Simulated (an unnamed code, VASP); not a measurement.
# TaTe, level by level in two programs

```
CELL_PARAMETERS angstrom
3.61695 0.00000 0.00000
0.00000 3.61695 0.00000
0.00000 0.00000 3.61695
ATOMIC_POSITIONS crystal
Ta 0.00000 0.00000 0.00000
Te 0.50000 0.50000 0.50000
```

Change from the starting cell: as made, not relaxed: species swapped into the TlSb type (Pm-3m, No. 221).

Single points on this cell with VASP 6.6.1 and the unnamed code. Each row is one pair of runs. Alike in all rows: spin: off; k mesh: 7 × 7 × 7; VASP's potentials, cutoff: VASP PAW PBE potentials, release 64 (Ta_pv, Te), 500 eV; the unnamed code's potentials, cutoff: unnamed-code PAW, 420 eV.

| level | smearing | gap on the k mesh at the Fermi level (eV), VASP | gap on the k mesh at the Fermi level (eV), the unnamed code | pressure (GPa), VASP | pressure (GPa), the unnamed code |
| --- | --- | --- | --- | --- | --- |
| PBE | fermi-dirac, width 0.05 eV | none | none | -16.5 | -16.5 |
| PBE | gaussian, width 0.029 eV | none | none | -16.6 | -16.5 |
| PBE | gaussian, width 0.03 eV | none | none | -16.6 | -16.5 |

Pressure (GPa): the two programs differ by at most 0.03.

VASP's potentials hold 17 valence electrons a cell and the unnamed code's 29, so a difference there can come from the potentials and not from the codes.

A gap of «none» marks a metal or a gap that the smearing closes.

Neither program's run includes spin-orbit coupling.

Wall times: PBE single point in the unnamed code (3 runs), 1.1 to 1.2 s each on 1 to 2 threads. They ran on various AMD EPYC and Intel Xeon processors. The times give a sense of scale, and aren't a controlled comparison. The hosts were shared, so the times are rough. The unnamed code was a development build.
